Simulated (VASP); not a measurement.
# KMgBr3 (P1) in VASP: single point with PBE

Aim: the single point of KMgBr3 with PBE.

Everything below comes from runs of VASP 6.6.1. Logs are shortened: lines on timing, memory, paths and dates and some standing lists are left out, and cuts for length are marked.

**1. The cell of the first run**

The typed cell holds 5 atoms: a = 4.793 Å, b = 4.729 Å, c = 4.729 Å, α = 89.56°, β = 90.04°, γ = 89.46°.

**2. Single point, PBE**

INCAR reads:

```
SYSTEM = KMgBr3
PREC = Accurate ; ENCUT = 600
EDIFF = 1E-6 ; ISMEAR = -1
SIGMA = 0.0217 ; LREAL = .False.
LASPH = .True. ; NELM = 120
ALGO = Normal ; ISIF = 2
LWAVE = .False. ; LCHARG = .True.
GGA = PE ; LELF = .True.
LVHAR = .True. ; NBANDS = 24
GGA_COMPAT = .False.
```

KPOINTS reads:

```
Automatic mesh
0
Gamma
  4 4 4
  0 0.5 0
```

POSCAR reads:

```
KMgBr3
1.0
    4.7924828400      0.0225156500     -0.0016577300
    0.0225156500      4.7285032500      0.0179979000
   -0.0016577300      0.0179979000      4.7292362900
K Mg Br
1 1 3
Direct
    0.5084850000      0.5234510000      0.4942420000
    0.0085720000      0.0046090000      0.9810590000
    0.4928650000      0.9880930000      0.9926900000
    0.9819930000      0.5036020000      0.9930210000
    0.9957750000      0.9969900000      0.4834040000
```

Potentials or basis: VASP PAW PBE potentials, release 64 (K_sv, Mg, Br).

Started as:

```bash
> cat potpaw_PBE.64/K_sv/POTCAR potpaw_PBE.64/Mg/POTCAR potpaw_PBE.64/Br/POTCAR > POTCAR
> mpirun -np 1 vasp_std > vasp.out
```

OUTCAR:

```text
SYSTEM = KMgBr3
   PREC = Accurate
   ENCUT = 600
   EDIFF = 1E-6
   ISMEAR = -1
   LREAL = .False.
   LASPH = .True.
   NELM = 120
   ISIF = 2
   GGA = PE

 ion  position               nearest neighbor table
   1  0.508  0.523  0.494-   3 3.22   3 3.24   5 3.25   4 3.27   4 3.28
   2  0.009  0.005  0.981-   3 2.32   5 2.35   4 2.36   4 2.37   5 2.38   3 2.47
   3  0.493  0.988  0.993-   2 2.32   2 2.47   1 3.22   1 3.24
   4  0.982  0.504  0.993-   2 2.36   2 2.37   1 3.27   1 3.28
   5  0.996  0.997  0.483-   2 2.35   2 2.38   1 3.25

  LATTYP: Found a triclinic cell.
 ALAT       =     8.2348682300
 B/A-ratio  =     0.5819808992
 C/A-ratio  =     0.5742983003
 COS(alpha) =     0.0006785382
 COS(beta)  =     0.5703233810
 COS(gamma) =     0.5878016341

  Lattice vectors:

 A1 = (   4.8166562200,   4.7330210000,  -4.7128961200)
 A2 = (   4.7924828400,   0.0225156500,  -0.0016577300)
 A3 = (   0.0016577300,  -0.0179979000,  -4.7292362900)

Analysis of symmetry for initial positions (statically):
=====================================================================
 Subroutine PRICEL returns:
 Original cell was already a primitive cell.

 Routine SETGRP: Setting up the symmetry group for a
 triclinic supercell.

 Subroutine GETGRP returns: Found  1 space group operations
 (whereof  1 operations were pure point group operations)
 out of a pool of  2 trial point group operations.

The static configuration has the point symmetry C_1 .

Analysis of symmetry for dynamics (positions and initial velocities):
=====================================================================
 Subroutine PRICEL returns:
 Original cell was already a primitive cell.

 Routine SETGRP: Setting up the symmetry group for a
 triclinic supercell.

 Subroutine GETGRP returns: Found  1 space group operations
 (whereof  1 operations were pure point group operations)
 out of a pool of  2 trial point group operations.

The dynamic configuration has the point symmetry C_1 .

 Subroutine INISYM returns: Found  1 space group operations
 (whereof  1 operations are pure point group operations),
 and found     1 'primitive' translations

----------------------------------------------------------------------------------------

                                     Primitive cell

  volume of cell :     107.1665

  direct lattice vectors                    reciprocal lattice vectors
     4.792482840  0.022515650 -0.001657730     0.208664807 -0.000993889  0.000076925
     0.022515650  4.728503250  0.017997900    -0.000993889  0.211491209 -0.000805214
    -0.001657730  0.017997900  4.729236290     0.000076925 -0.000805214  0.211453723

  length of vectors
     4.792536017  4.728591108  4.729270827     0.208667188  0.211495077  0.211455270

  position of ions in fractional coordinates (direct lattice)
     0.508485000  0.523451000  0.494242000
     0.008572000  0.004609000  0.981059000
     0.492865000  0.988093000  0.992690000
     0.981993000  0.503602000  0.993021000
     0.995775000  0.996990000  0.483404000

  ion indices of the primitive-cell ions
   primitive index   ion index
                 1           1
                 2           2
                 3           3
                 4           4
                 5           5

----------------------------------------------------------------------------------------

 KPOINTS: Automatic mesh

Automatic generation of k-mesh.
 Grid dimensions read from file:
 generate k-points for:    4    4    4

 Generating k-lattice:

  Cartesian coordinates                     Fractional coordinates (reciprocal lattice)
     0.052166202 -0.000248472  0.000019231     0.250000000  0.000000000 -0.000000000
    -0.000248472  0.052872802 -0.000201303    -0.000000000  0.250000000  0.000000000
     0.000019231 -0.000201303  0.052863431    -0.000000000  0.000000000  0.250000000

  Length of vectors
     0.052166797  0.052873769  0.052863817

  Shift w.r.t. Gamma in fractional coordinates (k-lattice)
     0.000000000  0.500000000  0.000000000

 Subroutine IBZKPT returns following result:
 ===========================================

 Found     32 irreducible k-points:

 Following reciprocal coordinates:
            Coordinates               Weight
 -0.000000  0.125000  0.000000      2.000000
  0.250000  0.125000 -0.000000      2.000000
  0.500000  0.125000  0.000000      2.000000
 -0.250000  0.125000 -0.000000      2.000000
 -0.000000  0.375000 -0.000000      2.000000
  0.250000  0.375000 -0.000000      2.000000
[... 16 lines left out ...]
  0.500000 -0.125000  0.250000      2.000000
 -0.250000 -0.125000  0.250000      2.000000
 [... further k-points ...]
   k-points           NKPTS =     32   k-points in BZ     NKDIM =     32   number of bands    NBANDS=     24
   number of dos      NEDOS =    301   number of ions     NIONS =      5
   total plane-waves  NPLWV =  64000
   dimension x,y,z NGX =    40 NGY =   40 NGZ =   40
   dimension x,y,z NGXF=    80 NGYF=   80 NGZF=   80
   ions per type =               1   1   3
   NGX,Y,Z   is equivalent  to a cutoff of  13.88, 14.06, 14.06 a.u.
   NGXF,Y,Z  is equivalent  to a cutoff of  27.75, 28.13, 28.12 a.u.
 SYSTEM =  KMgBr3
   PREC   = accura    normal or accurate (medium, high low for compatibility)
   ISTART =      0    job   : 0-new  1-cont  2-samecut
   ICHARG =      2    charge: 1-file 2-atom 10-const
   ISPIN  =      1    spin polarized calculation?
   LNONCOLLINEAR =      F non collinear calculations
   LSORBIT =      F    spin-orbit coupling
   LASPH  =      T    aspherical Exc in radial PAW
   ENCUT  =  600.0 eV  44.10 Ry    6.64 a.u.   9.57  9.44  9.45*2*pi/ulx,y,z
   NELM   =    120;   NELMIN=  2; NELMDL= -5     # of ELM steps
   EDIFF  = 0.1E-05   stopping-criterion for ELM
   LREAL  =      F    real-space projection
   EDIFFG = 0.1E-04   stopping-criterion for IOM
   NSW    =      0    number of steps for IOM
   IBRION =     -1    ionic relax: 0-MD 1-quasi-New 2-CG
   NFREE  =      0    steps in history (QN), initial steepest desc. (CG)
   ISIF   =      2    stress and relaxation
   ISYM   =      2    0-nonsym 1-usesym 2-fastsym
   POTIM  = 0.5000    time-step for ionic-motion
   TEBEG  =    0.0;   TEEND  =   0.0 temperature during run
   PSTRESS=    0.0 pullay stress
   NELECT =      32.0000    total number of electrons
   NUPDOWN=      -1.0000    fix difference up-down
   EMIN   =  10.00;   EMAX   =-10.00  energy-range for DOS
   EFERMI =   0.00;   METHOD = LEGACY
   ISMEAR =    -1;   SIGMA  =   0.02  broadening in eV -4-tet -1-fermi 0-gaus
   EFERMI_NEDOS =   21; number of points for ismear=-14 and -15
   IALGO  =     38    algorithm
   IMIX   =      4    mixing-type and parameters
     AMIX     =   0.40;   BMIX     =  1.00
     AMIX_MAG =   1.60;   BMIX_MAG =  1.00
  volume/ion in A,a.u.               =      21.43       144.64
  Fermi-wavevector in a.u.,A,eV,Ry     =   1.094221  2.067778 16.290525  1.197320
  Thomas-Fermi vector in A             =   2.230522
   LORBIT       =      0    0 simple, 1 ext, 2 COOP (PROOUT), +10 PAW based schemes
   GGA     = PE    functional components
   LHFCALC =     F    Hartree Fock is set to
   AEXX    =    0.0000 exact exchange contribution
   IVDW    =     0    specifies the selected vdW correction
   LEPSILON=     F    determine dielectric tensor
   LRPA    =     F    only Hartree local field effects (RPA)
 non-spin polarized calculation
  energy-cutoff  :      600.00
  volume of cell :      107.17
 maximum number of plane-waves:      3618
 NGX is ok and might be reduce to    40
   NGX = 19   NGY = 19   NGZ = 19

 number of electron      32.0000001 magnetization

 Free energy of the ion-electron system (eV)
  ---------------------------------------------------
  ext. energy  EPLUGINS =         0.00000000
  ---------------------------------------------------
  free energy    TOTEN  =       -13.04475435 eV

  energy without entropy =      -13.04475435  energy(sigma->0) =      -13.04475435

 E-fermi :   3.1174     XC(G=0):  -9.4749

 val. band max:        2.5754272299   @ k =   0.5000   0.3750   0.5000
 cond. band min:       6.4168859135   @ k =  -0.0000   0.1250   0.0000
 fundamental gap:      3.8414586836
 Fermi energy:         3.1174103483

 k-point     1 :      -0.0000    0.1250    0.0000
  band No.  band energies     occupation
      1     -26.1644      2.00000
      2     -12.7621      2.00000
      3     -11.1942      2.00000
      4     -11.1186      2.00000
      5      -9.7044      2.00000
      6      -9.7026      2.00000
[... 16 lines left out ...]
     23       8.6785      0.00000
     24      11.9521      0.00000

 k-point     2 :       0.2500    0.1250   -0.0000
  band No.  band energies     occupation
      1     -26.1635      2.00000
      2     -12.6188      2.00000
      3     -11.3934      2.00000
      4     -11.1509      2.00000
      5      -9.6979      2.00000
      6      -9.6739      2.00000
[... 16 lines left out ...]
     23       9.9826      0.00000
     24      11.2871      0.00000

 k-point     3 :       0.5000    0.1250    0.0000
  band No.  band energies     occupation
      1     -26.1625      2.00000
      2     -12.3994      2.00000
      3     -11.7025      2.00000
      4     -11.1355      2.00000
      5      -9.6914      2.00000
      6      -9.6750      2.00000
[... 16 lines left out ...]
     23      11.4323      0.00000
     24      11.9069      0.00000

 k-point     4 :      -0.2500    0.1250   -0.0000
  band No.  band energies     occupation
      1     -26.1635      2.00000
      2     -12.6159      2.00000
      3     -11.4046      2.00000
      4     -11.1470      2.00000
      5      -9.6979      2.00000
      6      -9.6730      2.00000
[... 16 lines left out ...]
     23      10.0861      0.00000
     24      11.3069      0.00000

 k-point     5 :      -0.0000    0.3750   -0.0000
  band No.  band energies     occupation
      1     -26.1629      2.00000
      2     -12.4991      2.00000
      3     -11.6039      2.00000
      4     -11.1010      2.00000
      5      -9.6938      2.00000
      6      -9.6926      2.00000
[... 16 lines left out ...]
     23      10.6635      0.00000
     24      10.7630      0.00000

 k-point     6 :       0.2500    0.3750   -0.0000
  band No.  band energies     occupation
      1     -26.1620      2.00000
      2     -12.3369      2.00000
      3     -11.6148      2.00000
      4     -11.2883      2.00000
      5      -9.6881      2.00000
      6      -9.6492      2.00000
[... 16 lines left out ...]
     23      11.1865      0.00000
     24      11.5395      0.00000
[... 379 lines left out ...]
 k-point    21 :       0.0000   -0.1250    0.2500
  band No.  band energies     occupation
      1     -26.1633      2.00000
      2     -12.6062      2.00000
      3     -11.4052      2.00000
      4     -11.1545      2.00000
      5      -9.6969      2.00000
      6      -9.6751      2.00000
[... 16 lines left out ...]
     23      10.2277      0.00000
     24      11.3130      0.00000

 k-point    22 :       0.2500   -0.1250    0.2500
  band No.  band energies     occupation
      1     -26.1624      2.00000
      2     -12.4532      2.00000
      3     -11.4662      2.00000
      4     -11.2920      2.00000
      5      -9.6887      2.00000
      6      -9.6504      2.00000
[... 16 lines left out ...]
     23      11.0569      0.00000
     24      12.0025      0.00000

 k-point    23 :       0.5000   -0.1250    0.2500
  band No.  band energies     occupation
      1     -26.1615      2.00000
      2     -12.2123      2.00000
      3     -11.7177      2.00000
      4     -11.3108      2.00000
      5      -9.7028      2.00000
      6      -9.6361      2.00000
[... 16 lines left out ...]
     23      11.3996      0.00000
     24      11.7083      0.00000

 k-point    24 :      -0.2500   -0.1250    0.2500
  band No.  band energies     occupation
      1     -26.1624      2.00000
      2     -12.4579      2.00000
      3     -11.4602      2.00000
      4     -11.2869      2.00000
      5      -9.6895      2.00000
      6      -9.6536      2.00000
[... 16 lines left out ...]
     23      10.9287      0.00000
     24      11.8467      0.00000

 [... further k-points ...]

------------------------ aborting loop because EDIFF is reached ----------------------------------------

  FORCE on cell =-STRESS in cart. coord.  units (eV):
  Direction    XX          YY          ZZ          XY          YZ          ZX
  --------------------------------------------------------------------------------------
  -------------------------------------------------------------------------------------
  Total       13.4623520     14.1524402     14.3005772     -0.2713114     -0.1340373      0.0542659
  in kB      201.2668808    211.5839412    213.7986416     -4.0562002     -2.0039052      0.8112943
  external PRESSURE =     208.8831545 kB  Pullay stress =       0.0000000 kB

 VOLUME and BASIS-vectors are now :
 -----------------------------------------------------------------------------
  energy-cutoff  :      600.00
  volume of cell :      107.17
      direct lattice vectors                 reciprocal lattice vectors
     4.792482840  0.022515650 -0.001657730     0.208664807 -0.000993889  0.000076925
     0.022515650  4.728503250  0.017997900    -0.000993889  0.211491209 -0.000805214
    -0.001657730  0.017997900  4.729236290     0.000076925 -0.000805214  0.211453723

 POSITION                                       TOTAL-FORCE (eV/Angst)
 -----------------------------------------------------------------------------------
      2.44787      2.49548      2.34597        -0.147824     -0.273958     -0.012022
      0.03956      0.03964      4.63973        -0.705125      0.094603      0.015276
      2.38265      4.70116      4.71163         0.859216      0.244990     -0.045535
      4.71588      2.42127      4.70367         0.044942     -0.214813     -0.036394
      4.79388      4.74539      2.30242        -0.051209      0.149178      0.078675
 -----------------------------------------------------------------------------------
    total drift:                               -0.000065      0.000178     -0.000005

  FREE ENERGIE OF THE ION-ELECTRON SYSTEM (eV)
  ---------------------------------------------------
  free  energy   TOTEN  =       -13.0447543512 eV

  energy  without entropy=      -13.0447543512  energy(sigma->0) =      -13.04475435
```

Wall time 1.7 min (1 thread of Intel Xeon 8481C, shared host); peak memory 0.3 GiB.

What came out:

| Quantity | Value |
| --- | --- |
| Free energy | -13.0448 eV |
| Pressure | 20.9 GPa |
| Largest force | 0.895 eV/Å |
| Band gap on the k mesh | 3.84 eV (least direct gap 4.51 eV) |

Forces on the atoms (eV/Å):
```
K   -0.148 -0.274 -0.012
Mg  -0.705  0.095  0.015
Br   0.859  0.245 -0.046
Br   0.045 -0.215 -0.036
Br  -0.051  0.149  0.079
```

Caveat: the cell stands under pressure; a shifted mesh leaves out Γ, where band edges can lie. A k mesh can miss the band edges.
